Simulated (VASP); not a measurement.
Runs of VASP 6.6.1 on CuRu. The structure is that of space group Fm-3m (No. 225), or close to it. The cells are those of the table. The cell was generated, and may not be a known phase.

```csv
task,spin,cell,gap on the mesh (eV),pressure (GPa)
relaxation of cell and atoms,off,"relaxed from a = 3.312 Å, angles 60.0°, 2 atoms",none,-0.2
single point,"collinear, ferromagnetic start","a = 3.469 Å, angles 60.0°, 2 atoms",none,1.8
single point,off,"a = 3.469 Å, angles 60.0°, 2 atoms",none,(a)
single point,off,"a = 3.312 Å, angles 60.0°, 2 atoms",none,31.8
```

Alike in all rows: level PBE; potentials or basis VASP PAW PBE potentials, release 64 (Cu, Ru_pv); k mesh 6 × 6 × 6; cutoff (eV) 600; smearing gaussian 0.1 eV.

**Question.** Estimate the missing entries.

**Answer.** (a) -0.1.

Caveats: all runs use coarse meshes; an empty level that is flat over the whole mesh can mark a ghost state of the potentials, or a narrow d or f band (at least some runs).

A k mesh can miss the band edges, and the runs leave out spin-orbit coupling on Ru.

A gap of «none» marks levels without a gap at the run's occupations.

Wall time of the runs with 2 atoms in the input: PBE single point (3 runs), 14 to 25 s each; PBE cell relaxation, 48 s. They ran on one MPI rank of Intel Xeon 8481C. Launch command: `mpirun -np 1 vasp_std > vasp.out`. Each time covers all that its run computed. The machines were shared with other jobs, which can slow a run.
